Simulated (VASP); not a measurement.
# GaN (F-43m) in VASP: settings compared

The runs below take GaN through single point, with r2SCANh, r2SCAN, r2SCAN+rVV10.

Everything below comes from runs of VASP 6.6.1. Logs are shortened: lines on timing, memory, paths and dates and some standing lists are left out, and cuts for length are marked.

### Step 1. The cell of the first run

The structure is cubic, space group F-43m (No. 216). The conventional cell has a = 4.415 Å, b = 4.415 Å, c = 4.415 Å, α = 90.00°, β = 90.00°, γ = 90.00°. Within 2.5 Å of Ga (site symmetry -43m) lie 4 N at 1.91 Å. Within 2.5 Å of N (site symmetry -43m) lie 4 Ga at 1.91 Å.

### Step 2. Single point, r2SCANh

POSCAR

```
GaN
1.0
    0.0000000000      2.2074978911      2.2074978911
    2.2074978911      0.0000000000      2.2074978911
    2.2074978911      2.2074978911      0.0000000000
Ga N
1 1
Direct
    0.0000000000      0.0000000000      0.0000000000
    0.2500000000      0.2500000000      0.2500000000
```

INCAR.step1

```
SYSTEM = GaN
PREC = Accurate
ENCUT = 1080
EDIFF = 1E-5
ISMEAR = -1
SIGMA = 0.05
LREAL = .False.
LASPH = .True.
NELM = 120
ALGO = Normal
ISIF = 2
LWAVE = .True.
LCHARG = .False.
NBANDS = 16
GGA = PE
GGA_COMPAT = .False.
```

INCAR.step2

```
SYSTEM = GaN
PREC = Accurate
ENCUT = 1080
EDIFF = 1E-6
ISMEAR = -1
SIGMA = 0.05
LREAL = .False.
LASPH = .True.
NELM = 120
ALGO = Normal
ISIF = 2
LWAVE = .False.
LCHARG = .False.
METAGGA = R2SCAN
LHFCALC = .True.
AEXX = 0.1
LMIXTAU = .True.
PRECFOCK = Normal
NBANDS = 16
ISTART = 1
GGA_COMPAT = .False.
```

KPOINTS

```
Automatic mesh
0
Gamma
  5 5 5
  0 0 0
```

Potentials or basis: VASP PAW PBE potentials, release 64 (Ga_d, N_h).

On the command line:

```
$ cat potpaw_PBE.64/Ga_d/POTCAR potpaw_PBE.64/N_h/POTCAR > POTCAR
$ cp INCAR.step1 INCAR
$ mpirun -np 1 vasp_std > vasp.out
$ cp INCAR.step2 INCAR
$ mpirun -np 1 vasp_std > vasp.out
```

OUTCAR:

```text
SYSTEM = GaN
   PREC = Accurate
   ENCUT = 1080
   EDIFF = 1E-6
   ISMEAR = -1
   LREAL = .False.
   LASPH = .True.
   NELM = 120
   ISIF = 2
   METAGGA = R2SCAN
   LHFCALC = .True.
   AEXX = 0.1
   PRECFOCK = Normal
   ISTART = 1

 ion  position               nearest neighbor table
   1  0.000  0.000  0.000-   2 1.91   2 1.91   2 1.91   2 1.91
   2  0.250  0.250  0.250-   1 1.91   1 1.91   1 1.91   1 1.91

  LATTYP: Found a face centered cubic cell.
 ALAT       =     4.4149957822

  Lattice vectors:

 A1 = (   0.0000000000,   2.2074978911,   2.2074978911)
 A2 = (   2.2074978911,   0.0000000000,   2.2074978911)
 A3 = (   2.2074978911,   2.2074978911,   0.0000000000)

Analysis of symmetry for initial positions (statically):
=====================================================================
 Subroutine PRICEL returns:
 Original cell was already a primitive cell.

 Routine SETGRP: Setting up the symmetry group for a
 face centered cubic supercell.

 Subroutine GETGRP returns: Found 24 space group operations
 (whereof 24 operations were pure point group operations)
 out of a pool of 48 trial point group operations.

The static configuration has the point symmetry T_d .

Analysis of symmetry for dynamics (positions and initial velocities):
=====================================================================
 Subroutine PRICEL returns:
 Original cell was already a primitive cell.

 Routine SETGRP: Setting up the symmetry group for a
 face centered cubic supercell.

 Subroutine GETGRP returns: Found 24 space group operations
 (whereof 24 operations were pure point group operations)
 out of a pool of 48 trial point group operations.

The dynamic configuration has the point symmetry T_d .

 Subroutine INISYM returns: Found 24 space group operations
 (whereof 24 operations are pure point group operations),
 and found     1 'primitive' translations

----------------------------------------------------------------------------------------

                                     Primitive cell

  volume of cell :      21.5145

  direct lattice vectors                    reciprocal lattice vectors
     0.000000000  2.207497891  2.207497891    -0.226500783  0.226500783  0.226500783
     2.207497891  0.000000000  2.207497891     0.226500783 -0.226500783  0.226500783
     2.207497891  2.207497891  0.000000000     0.226500783  0.226500783 -0.226500783
[... 75 lines left out ...]
   ISIF   =      2    stress and relaxation
   ISYM   =      3    0-nonsym 1-usesym 2-fastsym
   POTIM  = 0.5000    time-step for ionic-motion
   TEBEG  =    0.0;   TEEND  =   0.0 temperature during run
   PSTRESS=    0.0 pullay stress
   NELECT =      18.0000    total number of electrons
   NUPDOWN=      -1.0000    fix difference up-down
   EMIN   =  10.00;   EMAX   =-10.00  energy-range for DOS
   EFERMI =   0.00;   METHOD = LEGACY
   ISMEAR =    -1;   SIGMA  =   0.05  broadening in eV -4-tet -1-fermi 0-gaus
   EFERMI_NEDOS =   21; number of points for ismear=-14 and -15
   IALGO  =     38    algorithm
   IMIX   =      1    mixing-type and parameters
     AMIX     =   0.40;   BMIX     =  1.00
     AMIX_MAG =   1.60;   BMIX_MAG =  1.00
  volume/ion in A,a.u.               =      10.76        72.59
  Fermi-wavevector in a.u.,A,eV,Ry     =   1.542607  2.915105 32.376929  2.379637
  Thomas-Fermi vector in A             =   2.648388
   LORBIT       =      0    0 simple, 1 ext, 2 COOP (PROOUT), +10 PAW based schemes
   METAGGA = R2SCAN    functional components
   LHFCALC =     T    Hartree Fock is set to
   PRECFOCK=normal    Normal, Fast or Accurate (Low or Medium for compatibility)
   ENCUT4O =  -1.0   cutoff for four orbital integrals eV
   NKREDX  =     1    reduce k-point grid by
   NKREDY  =     1    reduce k-point grid by
   NKREDZ  =     1    reduce k-point grid by
   AEXX    =    0.1000 exact exchange contribution
   HFSCREEN=    0.0000 screening length (either q_TF or 0.3 A-1)
   HFSCREENC=   0.0000 screening length for correlation (either q_TF or 0.3 A-1)
   ENCUTFOCK=  -1.0 apply spherical cutoff to Coloumb kernel
   IVDW    =     0    specifies the selected vdW correction
   LEPSILON=     F    determine dielectric tensor
   LRPA    =     F    only Hartree local field effects (RPA)
 non-spin polarized calculation
  energy-cutoff  :     1080.00
  volume of cell :       21.51
 maximum number of plane-waves:      1759
 NGX is ok and might be reduce to    36

 number of electron      18.0000001 magnetization

 Free energy of the ion-electron system (eV)
  ---------------------------------------------------
  ext. energy  EPLUGINS =         0.00000000
  ---------------------------------------------------
  free energy    TOTEN  =       -22.32047379 eV

  energy without entropy =      -22.32047379  energy(sigma->0) =      -22.32047379

 E-fermi :   6.6496     XC(G=0): -11.8158

 val. band max:        5.5809796283   @ k =   0.0000   0.0000   0.0000
 cond. band min:       8.8776668656   @ k =   0.0000   0.0000   0.0000
 fundamental gap:      3.2966872372
 Fermi energy:         6.6495585267

 k-point     1 :       0.0000    0.0000    0.0000
  band No.  band energies     occupation
      1     -12.2059      2.00000
      2      -9.1288      2.00000
      3      -9.1288      2.00000
      4      -9.1288      2.00000
      5      -8.7158      2.00000
      6      -8.7158      2.00000
[... 167 lines left out ...]
      3      -8.9102      2.00000
      4      -8.7591      2.00000
      5      -8.6849      2.00000
      6      -6.9919      2.00000
[... 8 lines left out ...]
     15      27.5118      0.00000
     16      31.9852      0.00000

------------------------ aborting loop because EDIFF is reached ----------------------------------------

  FORCE on cell =-STRESS in cart. coord.  units (eV):
  Direction    XX          YY          ZZ          XY          YZ          ZX
  --------------------------------------------------------------------------------------
  -------------------------------------------------------------------------------------
  Total        1.6150804      1.6150804      1.6150804      0.0000000      0.0000000     -0.0000000
  in kB      120.2745800    120.2745800    120.2745800      0.0000000      0.0000000     -0.0000000
  external PRESSURE =     120.2745800 kB  Pullay stress =       0.0000000 kB

 VOLUME and BASIS-vectors are now :
 -----------------------------------------------------------------------------
  energy-cutoff  :     1080.00
  volume of cell :       21.51
      direct lattice vectors                 reciprocal lattice vectors
     0.000000000  2.207497891  2.207497891    -0.226500783  0.226500783  0.226500783
     2.207497891  0.000000000  2.207497891     0.226500783 -0.226500783  0.226500783
     2.207497891  2.207497891  0.000000000     0.226500783  0.226500783 -0.226500783

 POSITION                                       TOTAL-FORCE (eV/Angst)
 -----------------------------------------------------------------------------------
      0.00000      0.00000      0.00000        -0.000000     -0.000000     -0.000000
      1.10375      1.10375      1.10375         0.000000      0.000000      0.000000
 -----------------------------------------------------------------------------------
    total drift:                                0.000006     -0.000007     -0.000002

  FREE ENERGIE OF THE ION-ELECTRON SYSTEM (eV)
  ---------------------------------------------------
  free  energy   TOTEN  =       -22.3204737895 eV

  energy  without entropy=      -22.3204737894  energy(sigma->0) =      -22.32047379
```

OUTCAR.step1:

```text
SYSTEM = GaN
   PREC = Accurate
   ENCUT = 1080
   EDIFF = 1E-5
   ISMEAR = -1
   LREAL = .False.
[... 395 lines left out ...]
      0.00000      0.00000      0.00000        -0.000000     -0.000000      0.000000
      1.10375      1.10375      1.10375         0.000000      0.000000     -0.000000
 -----------------------------------------------------------------------------------
    total drift:                                0.000000      0.000000      0.000000

  FREE ENERGIE OF THE ION-ELECTRON SYSTEM (eV)
  ---------------------------------------------------
  free  energy   TOTEN  =       -12.0365499684 eV

  energy  without entropy=      -12.0365499683  energy(sigma->0) =      -12.03654997
```

Wall time 46 min (1 thread of Intel Xeon Platinum 8259CL at 2.50GHz (Skylake/Cascade Lake), shared host); peak memory 0.23 GiB.

Results:

| Quantity | Value |
| --- | --- |
| Free energy | -22.3205 eV |
| Pressure | 12.0 GPa |
| Band gap on the k mesh | 3.30 eV |

Caveat: the k points lie up to 0.49 Å⁻¹ apart; the PAW data sets were made with another functional, which shifts forces and pressure a little.

### Step 3. Single point, r2SCAN

This run uses another cell than the first one, of 11.44 Å³/atom.

POSCAR

```
GaN
1.0
    0.0000000000      2.2535006075      2.2535006075
    2.2535006075      0.0000000000      2.2535006075
    2.2535006075      2.2535006075      0.0000000000
Ga N
1 1
Direct
    0.0000000000      0.0000000000      0.0000000000
    0.2500000000      0.2500000000      0.2500000000
```

INCAR.step1

```
ALGO = Normal
EDIFF = 1E-5
ENCUT = 1460
GGA = PE
GGA_COMPAT = F
ISMEAR = -1
LASPH = T
LCHARG = F
LREAL = F
LWAVE = T
NBANDS = 16
NELM = 120
PREC = Accurate
SIGMA = 0.05
```

INCAR.step2

```
ALGO = Normal
EDIFF = 1E-6
ENCUT = 1460
GGA_COMPAT = F
ISIF = 2
ISMEAR = -1
ISTART = 1
LASPH = T
LCHARG = T
LELF = T
LMIXTAU = T
LREAL = F
LVHAR = T
LWAVE = F
METAGGA = R2SCAN
NBANDS = 16
NELM = 120
PREC = Accurate
SIGMA = 0.05
```

KPOINTS

```
k-points
0
Gamma
  10 10 10
```

Potentials or basis: VASP PAW PBE potentials, release 64 (Ga_d, N_h).

On the command line:

```
$ cat potpaw_PBE.64/Ga_d/POTCAR potpaw_PBE.64/N_h/POTCAR > POTCAR
$ cp INCAR.step1 INCAR
$ mpirun -np 1 vasp_std > vasp.out
$ cp INCAR.step2 INCAR
$ mpirun -np 1 vasp_std > vasp.out
```

It took 4.2 min on 1 thread of AMD EPYC 7R13 (Zen 3), shared host; peak memory 0.29 GiB.

Results (log left out):

```
Free energy            : -21.9006 eV
Pressure               : -0.1 GPa
Band gap on the k mesh : 2.12 eV
```

Levels at points of the mesh, in eV from the valence-band top:
| k point | band 6 | band 7 | band 8 | band 9 | band 10 | band 11 | band 12 | band 13 |
| --- | --- | --- | --- | --- | --- | --- | --- | --- |
| (0.00, 0.00, 0.00) | -13.48 | 0.00 | 0.00 | 0.00 | 2.12 | 11.01 | 11.01 | 11.01 |
| (0.50, 0.00, 0.00) | -12.35 | -7.15 | -1.00 | -1.00 | 5.16 | 9.44 | 11.00 | 11.00 |
| (0.50, 0.50, 0.00) | -11.97 | -6.21 | -2.78 | -2.78 | 3.77 | 7.24 | 12.58 | 14.94 |

Caveat: the PAW data sets were made with another functional, which shifts forces and pressure a little.

### Step 4. Single point, r2SCAN+rVV10

This run uses another cell than the first one, of 10.99 Å³/atom.

POSCAR

```
GaN
1.0
    0.0000000000      2.2230441631      2.2230441631
    2.2230441631      0.0000000000      2.2230441631
    2.2230441631      2.2230441631      0.0000000000
Ga N
1 1
Direct
    0.0000000000      0.0000000000      0.0000000000
    0.2500000000      0.2500000000      0.2500000000
```

INCAR.step1

```
  ALGO = Normal
  EDIFF = 1E-5
  ENCUT = 1460
  GGA = PE
  GGA_COMPAT = F
  ISMEAR = -1
  LASPH = T
  LCHARG = F
  LREAL = F
  LWAVE = T
  NBANDS = 16
  NELM = 120
  PREC = Accurate
  SIGMA = 0.05
```

INCAR.step2

```
  ALGO = Normal
  BPARAM = 11.95
  CPARAM = 0.0093
  EDIFF = 1E-6
  ENCUT = 1460
  GGA_COMPAT = F
  ISIF = 2
  ISMEAR = -1
  ISTART = 1
  IVDW_NL = 2
  LASPH = T
  LCHARG = T
  LELF = T
  LMIXTAU = T
  LREAL = F
  LUSE_VDW = T
  LVHAR = T
  LWAVE = F
  METAGGA = R2SCAN
  NBANDS = 16
  NELM = 120
  PREC = Accurate
  SIGMA = 0.05
```

KPOINTS is that of step 3.

On the command line:

```
$ cat potpaw_PBE.64/Ga_d/POTCAR potpaw_PBE.64/N_h/POTCAR > POTCAR
$ cp INCAR.step1 INCAR
$ mpirun -np 1 vasp_std > vasp.out
$ cp INCAR.step2 INCAR
$ mpirun -np 1 vasp_std > vasp.out
```

Wall time 8.9 min (1 thread of Intel Xeon Platinum 8259CL at 2.50GHz (Skylake/Cascade Lake), shared host); peak memory 0.52 GiB.

The run converged. Its results:

```
Free energy            : -21.3830 eV
Pressure               : 7.1 GPa
Band gap on the k mesh : 2.35 eV
```

Levels at points of the mesh, in eV from the valence-band top:
```tsv
k point	band 5	band 6	band 7	band 8	band 9	band 10	band 11	band 12	band 13	band 14
(0.00, 0.00, 0.00)	-13.45	-13.45	0.00	0.00	0.00	2.35	11.26	11.26	11.26	19.06
(0.50, 0.00, 0.00)	-13.40	-12.32	-7.45	-1.05	-1.05	5.43	9.62	11.19	11.19	16.81
(0.50, 0.50, 0.00)	-13.36	-11.95	-6.40	-2.94	-2.94	3.73	7.47	12.85	15.38	15.38
```

Caveat: the cell stands under pressure; the PAW data sets were made with another functional, which shifts forces and pressure a little.

### Step 5. Single point, r2SCANh

This run uses another cell than the first one, of 11.44 Å³/atom.

POSCAR

```
GaN
1.0
    0.0000000000      2.2535006075      2.2535006075
    2.2535006075      0.0000000000      2.2535006075
    2.2535006075      2.2535006075      0.0000000000
Ga N
1 1
Direct
    0.0000000000      0.0000000000      0.0000000000
    0.2500000000      0.2500000000      0.2500000000
```

INCAR.step1

```
ALGO = Normal
EDIFF = 1E-5
ENCUT = 1080
GGA = PE
GGA_COMPAT = False
ISIF = 2
ISMEAR = -1
LASPH = True
LREAL = False
LWAVE = True
NBANDS = 16
NELM = 120
PREC = Accurate
SIGMA = 0.05
```

INCAR.step2

```
AEXX = 0.1
ALGO = Normal
EDIFF = 1E-6
ENCUT = 1080
GGA_COMPAT = False
ISIF = 2
ISMEAR = -1
ISTART = 1
LASPH = True
LCHARG = True
LELF = True
LHFCALC = True
LMIXTAU = True
LREAL = False
LVHAR = True
LWAVE = False
METAGGA = R2SCAN
NBANDS = 16
NELM = 120
PREC = Accurate
PRECFOCK = Normal
SIGMA = 0.05
```

KPOINTS

```
k-points
0
Gamma
  5 5 5
```

On the command line:

```
$ cat potpaw_PBE.64/Ga_d/POTCAR potpaw_PBE.64/N_h/POTCAR > POTCAR
$ cp INCAR.step1 INCAR
$ mpirun -np 1 vasp_std > vasp.out
$ cp INCAR.step2 INCAR
$ mpirun -np 1 vasp_std > vasp.out
```

Run time: 22 min. Hardware: 1 thread of Intel Xeon Platinum 8488C (Sapphire Rapids), shared host; peak memory 0.24 GiB.

It converged, with:

| Quantity | Value |
| --- | --- |
| Free energy | -22.3614 eV |
| Pressure | -1.8 GPa |
| Band gap on the k mesh | 2.86 eV |

Levels at points of the mesh, in eV from the valence-band top:
```
           k point  band 7  band 8  band 9  band 10  band 11  band 12
(0.00, 0.00, 0.00)    0.00    0.00    0.00     2.86    11.86    11.86
```

Caveat: the k points lie up to 0.48 Å⁻¹ apart; the PAW data sets were made with another functional, which shifts forces and pressure a little.

### Step 6. Summary

```tsv
level	cell	k mesh	cutoff (eV)	grid for exact exchange (PRECFOCK)	share of exact exchange	gap on the mesh (eV)	pressure (GPa)
r2SCANh	a = 3.122 Å, angles 60.0°, 2 atoms	5 × 5 × 5	1080	Normal	0.1	3.30	12.0
r2SCAN	a = 3.187 Å, angles 60.0°, 2 atoms	10 × 10 × 10	1460	-	-	2.12	-0.1
r2SCAN+rVV10	a = 3.144 Å, angles 60.0°, 2 atoms	10 × 10 × 10	1460	-	-	2.35	7.1
r2SCANh	a = 3.187 Å, angles 60.0°, 2 atoms	5 × 5 × 5	1080	Normal	0.1	2.86	-1.8
```

Alike in all rows: task single point; potentials or basis VASP PAW PBE potentials, release 64 (Ga_d, N_h); no spin polarisation; smearing fermi-dirac 0.05 eV.

Caveats: some runs use coarse meshes; the PAW data sets were made with another functional, which shifts forces and pressure a little; the cell stands under pressure (at least some runs).

Total energies depend on the potentials used, so only differences within one code and one set of settings carry meaning.
